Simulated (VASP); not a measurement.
Runs of VASP 6.6.1 on PtSO. The structure is that of space group P3m1 (No. 156), or close to it. The cells are those of the table. 

| cell | electric field (eV/Å) | gap on the mesh (eV) | largest force (eV/Å) |
| --- | --- | --- | --- |
| a = 3.341, b = 3.341, c = 18.391 Å, angles 90.0, 90.0, 120.0°, 3 atoms | -0.2 eV/Å | 0.62 | 0.03 |
| a = 3.341, b = 3.341, c = 29.970 Å, angles 90.0, 90.0, 120.0°, 3 atoms | - | 0.64 | 0.04 |
| a = 3.241, b = 3.241, c = 18.391 Å, angles 90.0, 90.0, 120.0°, 3 atoms | - | (a) | 1.26 |
| a = 3.341, b = 3.341, c = 18.391 Å, angles 90.0, 90.0, 120.0°, 3 atoms | - | 0.64 | 0.04 |

Alike in all rows: task single point; level r2SCAN; potentials or basis VASP PAW PBE potentials, release 64 (Pt, O, S); no spin polarisation; k mesh 12 × 12 × 1; cutoff (eV) 580; smearing fermi-dirac 0.02 eV.

Problem. Fill in the values left out.

Solution. (a) 0.67.

Caveats: the PAW data sets were made with another functional, which shifts forces and pressure a little; spin-orbit coupling is left out, which moves the levels of the heavy elements.

A k mesh can miss the band edges, and the runs leave out spin-orbit coupling on Pt.

Timing: 4 timed runs behind this (r2SCAN single point; inputs of 3 atoms) took 5.1 to 9 min of wall time each, on one MPI rank of AMD EPYC 7R13 (Zen 3). Launch command: `mpirun -np 1 vasp_std > vasp.out`. The hosts were shared, so the times are rough.
